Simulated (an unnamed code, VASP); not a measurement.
## ZrTeSe in VASP and in the unnamed code

```xyz
3
Lattice="3.8274 0.0000 0.0000 -1.9137 3.3147 0.0000 0.0000 0.0000 31.6293" Properties=species:S:1:pos:R:3 pbc="T T T"
Zr    0.0000    2.2098    9.1307
Se    1.9137    1.1049   10.6860
Te    1.9137    1.1049    7.1833
```

Alike in both runs: task single point; functional r2SCAN; k mesh 12 × 12 × 1; no spin polarisation.

```csv
,VASP,unnamed code
version,VASP 6.6.1,unnamed code
potentials or method,"VASP PAW PBE potentials, release 64 (Zr_sv, Se, Te)","plane waves, PAW"
plane-wave cutoff (eV),520,500
occupations,"gaussian, width 0.01 eV",fixed
valence electrons in the cell,24,44
```

The unnamed code gave:

```
gap on the k mesh at the Fermi level (eV) : 0.76
rms of the force components (eV/Å)        : 0.001
```

Question: Which values does VASP return?

Answer: gap on the k mesh at the Fermi level (eV): 0.76; rms of the force components (eV/Å): 0.006.

VASP's potentials were made for PBE, not for r2SCAN. Atom by atom the forces differ by 0.007 eV/Å (rms over components). VASP's potentials hold 24 valence electrons a cell and the unnamed code's 44, so a difference there can come from the potentials and not from the codes.

Neither program's run includes spin-orbit coupling.

Run times:

- unnamed code: 36 s of wall time on 2 threads of an Arm Neoverse V1, started by `dft run input.yaml --threads 2 --pin off --max-ram 2764MiB --backend cpu --events-out ev --progress --plain --runs-dir out`.

Each time is that of a single run on a shared host, so it is rough. A run may also have computed things that aren't shown. The unnamed code was a development build.
